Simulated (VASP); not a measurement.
# Mg (P6_3/mmc) in VASP: further runs

Mg is run at these levels: PBEsol; tasks: single point.

All numbers are computed with VASP 6.6.1; they aren't measurements. Logs are shortened: lines on timing, memory, paths and dates and some standing lists are left out, and cuts for length are marked.

## 1. The cell of the first run

Symmetry: P6_3/mmc, No. 194, hexagonal system. Conventional cell: a = 3.131 Å, b = 3.131 Å, c = 5.060 Å, α = 90.00°, β = 90.00°, γ = 120.00°. Mg (site symmetry -6m2) has 12 Mg at 3.11 to 3.13 Å within 4.1 Å.

## 2. Single point, PBEsol

INCAR

```
SYSTEM = Mg
  PREC = Accurate
  ENCUT = 600
  EDIFF = 1E-6
  ISMEAR = -1
  SIGMA = 0.1
  LREAL = .FALSE.
  LASPH = .TRUE.
  NELM = 120
  ALGO = Normal
  ISIF = 2
  LWAVE = .FALSE.
  LCHARG = .FALSE.
  GGA = PS
  NBANDS = 9
  GGA_COMPAT = .FALSE.
```

KPOINTS

```
Automatic mesh
0
G
  13 13 7
  0 0 0
```

POSCAR

```
Mg
1.0
    3.1308554431      0.0000000000      0.0000000000
   -1.5654277216      2.7114003493      0.0000000000
    0.0000000000      0.0000000000      5.0597353854
Mg
2
Direct
    0.3333333333      0.6666666667      0.2500000000
    0.6666666667      0.3333333333      0.7500000000
```

Potentials or basis: VASP PAW PBE potentials, release 64 (Mg).

Started as:

```console
> cat potpaw_PBE.64/Mg/POTCAR > POTCAR
> mpirun -np 1 vasp_std > vasp.out
```

OUTCAR:

```text
SYSTEM = Mg
   PREC = Accurate
   ENCUT = 600
   EDIFF = 1E-6
   ISMEAR = -1
   LREAL = .FALSE.
   LASPH = .TRUE.
   NELM = 120
   ISIF = 2
   GGA = PS

 ion  position               nearest neighbor table
   1  0.333  0.667  0.250-   2 3.11   2 3.11   2 3.11   2 3.11   2 3.11   2 3.11
   2  0.667  0.333  0.750-   1 3.11   1 3.11   1 3.11   1 3.11   1 3.11   1 3.11

  LATTYP: Found a hexagonal cell.
 ALAT       =     3.1308554431
 C/A-ratio  =     1.6160871932

  Lattice vectors:

 A1 = (   3.1308554431,   0.0000000000,   0.0000000000)
 A2 = (  -1.5654277216,   2.7114003493,   0.0000000000)
 A3 = (   0.0000000000,   0.0000000000,   5.0597353854)

Analysis of symmetry for initial positions (statically):
=====================================================================
 Subroutine PRICEL returns:
 Original cell was already a primitive cell.

 Routine SETGRP: Setting up the symmetry group for a
 hexagonal supercell.

 Subroutine GETGRP returns: Found 24 space group operations
 (whereof 12 operations were pure point group operations)
 out of a pool of 24 trial point group operations.

The static configuration has the point symmetry D_3d.
 The point group associated with its full space group is D_6h.

Analysis of symmetry for dynamics (positions and initial velocities):
=====================================================================
 Subroutine PRICEL returns:
 Original cell was already a primitive cell.

 Routine SETGRP: Setting up the symmetry group for a
 hexagonal supercell.

 Subroutine GETGRP returns: Found 24 space group operations
 (whereof 12 operations were pure point group operations)
 out of a pool of 24 trial point group operations.

The dynamic configuration has the point symmetry D_3d.
 The point group associated with its full space group is D_6h.

 Subroutine INISYM returns: Found 24 space group operations
 (whereof 12 operations are pure point group operations),
 and found     1 'primitive' translations

----------------------------------------------------------------------------------------

                                     Primitive cell

  volume of cell :      42.9521

  direct lattice vectors                    reciprocal lattice vectors
     3.130855443  0.000000000  0.000000000     0.319401524  0.184406556  0.000000000
    -1.565427722  2.711400349  0.000000000     0.000000000  0.368813112  0.000000000
     0.000000000  0.000000000  5.059735385     0.000000000  0.000000000  0.197638794

  length of vectors
     3.130855443  3.130855443  5.059735385     0.368813112  0.368813112  0.197638794

  position of ions in fractional coordinates (direct lattice)
     0.333333333  0.666666667  0.250000000
     0.666666667  0.333333333  0.750000000

  ion indices of the primitive-cell ions
   primitive index   ion index
                 1           1
                 2           2

----------------------------------------------------------------------------------------

 KPOINTS: Automatic mesh

Automatic generation of k-mesh.
 Grid dimensions read from file:
 generate k-points for:   13   13    7

 Generating k-lattice:

  Cartesian coordinates                     Fractional coordinates (reciprocal lattice)
     0.024569348  0.014185120  0.000000000     0.076923077  0.000000000  0.000000000
     0.000000000  0.028370239  0.000000000     0.000000000  0.076923077  0.000000000
     0.000000000  0.000000000  0.028234113     0.000000000  0.000000000  0.142857143

  Length of vectors
     0.028370239  0.028370239  0.028234113

  Shift w.r.t. Gamma in fractional coordinates (k-lattice)
     0.000000000  0.000000000  0.000000000

 Subroutine IBZKPT returns following result:
 ===========================================

 Found     84 irreducible k-points:

 Following reciprocal coordinates:
            Coordinates               Weight
  0.000000  0.000000  0.000000      1.000000
  0.076923  0.000000  0.000000      6.000000
  0.153846  0.000000  0.000000      6.000000
  0.230769 -0.000000  0.000000      6.000000
  0.307692  0.000000  0.000000      6.000000
  0.384615 -0.000000  0.000000      6.000000
[... 16 lines left out ...]
  0.076923  0.000000  0.142857     12.000000
  0.153846  0.000000  0.142857     12.000000
 [... further k-points ...]
   k-points           NKPTS =     84   k-points in BZ     NKDIM =     84   number of bands    NBANDS=      9
   number of dos      NEDOS =    301   number of ions     NIONS =      2
   total plane-waves  NPLWV =  31360
   dimension x,y,z NGX =    28 NGY =   28 NGZ =   40
   dimension x,y,z NGXF=    56 NGYF=   56 NGZF=   80
   ions per type =               2
   NGX,Y,Z   is equivalent  to a cutoff of  14.87, 14.87, 13.14 a.u.
   NGXF,Y,Z  is equivalent  to a cutoff of  29.74, 29.74, 26.29 a.u.
 SYSTEM =  Mg
   PREC   = accura    normal or accurate (medium, high low for compatibility)
   ISTART =      0    job   : 0-new  1-cont  2-samecut
   ICHARG =      2    charge: 1-file 2-atom 10-const
   ISPIN  =      1    spin polarized calculation?
   LNONCOLLINEAR =      F non collinear calculations
   LSORBIT =      F    spin-orbit coupling
   LASPH  =      T    aspherical Exc in radial PAW
   ENCUT  =  600.0 eV  44.10 Ry    6.64 a.u.   6.25  6.25 10.11*2*pi/ulx,y,z
   NELM   =    120;   NELMIN=  2; NELMDL= -5     # of ELM steps
   EDIFF  = 0.1E-05   stopping-criterion for ELM
   LREAL  =      F    real-space projection
   EDIFFG = 0.1E-04   stopping-criterion for IOM
   NSW    =      0    number of steps for IOM
   IBRION =     -1    ionic relax: 0-MD 1-quasi-New 2-CG
   NFREE  =      0    steps in history (QN), initial steepest desc. (CG)
   ISIF   =      2    stress and relaxation
   ISYM   =      2    0-nonsym 1-usesym 2-fastsym
   POTIM  = 0.5000    time-step for ionic-motion
   TEBEG  =    0.0;   TEEND  =   0.0 temperature during run
   PSTRESS=    0.0 pullay stress
   NELECT =       4.0000    total number of electrons
   NUPDOWN=      -1.0000    fix difference up-down
   EMIN   =  10.00;   EMAX   =-10.00  energy-range for DOS
   EFERMI =   0.00;   METHOD = LEGACY
   ISMEAR =    -1;   SIGMA  =   0.10  broadening in eV -4-tet -1-fermi 0-gaus
   EFERMI_NEDOS =   21; number of points for ismear=-14 and -15
   IALGO  =     38    algorithm
   IMIX   =      4    mixing-type and parameters
     AMIX     =   0.40;   BMIX     =  1.00
     AMIX_MAG =   1.60;   BMIX_MAG =  1.00
  volume/ion in A,a.u.               =      21.48       144.93
  Fermi-wavevector in a.u.,A,eV,Ry     =   0.742050  1.402272  7.491893  0.550639
  Thomas-Fermi vector in A             =   1.836837
   LORBIT       =      0    0 simple, 1 ext, 2 COOP (PROOUT), +10 PAW based schemes
   GGA     = PS    functional components
   LHFCALC =     F    Hartree Fock is set to
   AEXX    =    0.0000 exact exchange contribution
   IVDW    =     0    specifies the selected vdW correction
   LEPSILON=     F    determine dielectric tensor
   LRPA    =     F    only Hartree local field effects (RPA)
 non-spin polarized calculation
  energy-cutoff  :      600.00
  volume of cell :       42.95
 maximum number of plane-waves:      1454
 NGX is ok and might be reduce to    28

 number of electron       4.0000000 magnetization

 Free energy of the ion-electron system (eV)
  ---------------------------------------------------
  ext. energy  EPLUGINS =         0.00000000
  ---------------------------------------------------
  free energy    TOTEN  =        -3.44426016 eV

  energy without entropy =       -3.41345433  energy(sigma->0) =       -3.42885724

 E-fermi :   2.9750     XC(G=0):  -8.7453

 val. band max:        2.9442920202   @ k =   0.3077   0.1538   0.1429
 cond. band min:       2.9949096036   @ k =   0.4615   0.0000   0.2857
 fundamental gap:      0.0506175834
 Fermi energy:         2.9750197544

 k-point     1 :       0.0000    0.0000    0.0000
  band No.  band energies     occupation
      1      -4.2744      2.00000
      2       1.1765      2.00000
      3       1.7552      1.99999
      4      14.2125      0.00000
      5      14.2125      0.00000
      6      14.4572      0.00000
      7      14.4572      0.00000
      8      15.1804      0.00000
      9      16.9593      0.00000

 k-point     2 :       0.0769    0.0000    0.0000
  band No.  band energies     occupation
      1      -4.1530      2.00000
      2       1.2865      2.00000
      3       1.8723      1.99997
      4      12.1172      0.00000
      5      13.1366      0.00000
      6      13.9512      0.00000
      7      15.6851      0.00000
      8      16.0962      0.00000
      9      16.9349      0.00000

 k-point     3 :       0.1538    0.0000    0.0000
  band No.  band energies     occupation
      1      -3.7897      2.00000
      2       1.6167      2.00000
      3       2.2192      1.99896
      4       9.6984      0.00000
      5      12.1401      0.00000
      6      12.7647      0.00000
      7      14.5650      0.00000
      8      15.5967      0.00000
      9      16.7932      0.00000

 k-point     4 :       0.2308   -0.0000    0.0000
  band No.  band energies     occupation
      1      -3.1875      2.00000
      2       2.1676      1.99938
      3       2.7766      1.75835
      4       7.4329      0.00000
      5      11.3420      0.00000
      6      11.5138      0.00000
      7      12.2757      0.00000
      8      14.1302      0.00000
      9      15.9058      0.00000
[... 205 lines left out ...]
 k-point    22 :       0.0000    0.0000    0.1429
  band No.  band energies     occupation
      1      -4.1541      2.00000
      2      -0.0510      2.00000
      3       3.1881      0.21225
      4      14.0816      0.00000
      5      14.3030      0.00000
      6      14.3030      0.00000
      7      14.5297      0.00000
      8      14.5297      0.00000
      9      16.9886      0.00000

 k-point    23 :       0.0769    0.0000    0.1429
  band No.  band energies     occupation
      1      -4.0328      2.00000
      2       0.0642      2.00000
      3       3.2992      0.07522
      4      12.1959      0.00000
      5      13.2320      0.00000
      6      13.8509      0.00000
      7      14.6187      0.00000
      8      15.6530      0.00000
      9      16.3902      0.00000

 k-point    24 :       0.1538    0.0000    0.1429
  band No.  band energies     occupation
      1      -3.6700      2.00000
      2       0.4086      2.00000
      3       3.6286      0.00290
      4       9.7993      0.00000
      5      12.2383      0.00000
      6      12.6309      0.00000
      7      13.7688      0.00000
      8      15.3370      0.00000
      9      15.6442      0.00000

 [... further k-points ...]
[... 5 lines left out ...]
  --------------------------------------------------------------------------------------
  -------------------------------------------------------------------------------------
  Total        0.5301749      0.5301749      0.5257910     -0.0000000     -0.0000000     -0.0000000
  in kB       19.7763117     19.7763117     19.6127845     -0.0000000     -0.0000000     -0.0000000
  external PRESSURE =      19.7218026 kB  Pullay stress =       0.0000000 kB

 VOLUME and BASIS-vectors are now :
 -----------------------------------------------------------------------------
  energy-cutoff  :      600.00
  volume of cell :       42.95
      direct lattice vectors                 reciprocal lattice vectors
     3.130855443  0.000000000  0.000000000     0.319401524  0.184406556  0.000000000
    -1.565427722  2.711400349  0.000000000     0.000000000  0.368813112  0.000000000
     0.000000000  0.000000000  5.059735385     0.000000000  0.000000000  0.197638794

 POSITION                                       TOTAL-FORCE (eV/Angst)
 -----------------------------------------------------------------------------------
     -0.00000      1.80760      1.26493         0.000000      0.000000      0.000000
      1.56543      0.90380      3.79480        -0.000000     -0.000000      0.000000
 -----------------------------------------------------------------------------------
    total drift:                                0.000000     -0.000000      0.000000

  FREE ENERGIE OF THE ION-ELECTRON SYSTEM (eV)
  ---------------------------------------------------
  free  energy   TOTEN  =        -3.4442601577 eV

  energy  without entropy=       -3.4134543287  energy(sigma->0) =       -3.42885724
```

Run time: 63 s. Hardware: 1 thread of Intel Xeon 8481C, shared host; peak memory 0.2 GiB.

What came out:

```
Free energy            : -3.4443 eV
Pressure               : 2.0 GPa
Band gap on the k mesh : zero (bands 2 and 3 overlap by 2.35 eV)
```

Levels at points of the mesh, in eV from the Fermi level:
```csv
k point,band 1,band 2,band 3,band 4,band 5,band 6
"(0.00, 0.00, 0.00)",-7.25,-1.80,-1.22,11.24,11.24,11.48
```

Caveat: the PAW data sets were made with another functional, which shifts forces and pressure a little.

[end of part 1 of 2]

The gap in the log of VASP goes by the Fermi energy; the results here count the filled bands.